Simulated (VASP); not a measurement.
A run of VASP 6.6.1:

File INCAR:

```
SYSTEM = Si6C
ALGO = Normal
EDIFF = 1E-6
ENCUT = 600
GGA = PE
GGA_COMPAT = .False.
ISIF = 2
ISMEAR = 0
LASPH = .True.
LCHARG = .False.
LREAL = .False.
LWAVE = .False.
NBANDS = 41
NELM = 120
PREC = Accurate
SIGMA = 0.1
```

The input KPOINTS:

```
k-points
0
Gamma
  3 3 3
  0 0 0
```

File POSCAR:

```
Si6C
1.0
    4.7999985056      2.7712804293      2.9701517035
   -4.7999985056      2.7712804293      2.9701517035
    0.0000000000     -5.5425608587      2.9701517035
Si C
12 2
Direct
    0.3867534980      0.1370071682      0.0121785553
    0.6132465020      0.8629928318      0.9878214447
    0.6172681938      0.7398553245      0.3207471993
    0.3827318062      0.2601446755      0.6792528007
    0.0121785553      0.3867534980      0.1370071682
    0.9878214447      0.6132465020      0.8629928318
    0.3207471993      0.6172681938      0.7398553245
    0.6792528007      0.3827318062      0.2601446755
    0.1370071682      0.0121785553      0.3867534980
    0.8629928318      0.9878214447      0.6132465020
    0.2601446755      0.6792528007      0.3827318062
    0.7398553245      0.3207471993      0.6172681938
    0.9105719667      0.9105719667      0.9105719667
    0.0894280333      0.0894280333      0.0894280333
```

Potentials or basis: VASP PAW PBE potentials, release 64 (Si, C).

Run with:

```sh
$ cat potpaw_PBE.64/Si/POTCAR potpaw_PBE.64/C/POTCAR > POTCAR
$ mpirun -np 1 vasp_std > vasp.out
```

Hardware: 1 thread of Intel Xeon 8481C, on a shared host.

**Question.** Estimate the wall time of this run.

**Answer.** Wall time 85 s on 1 thread of Intel Xeon 8481C (shared host), peak memory 0.35 GiB. Counts: scf iterations 15, k points 6.
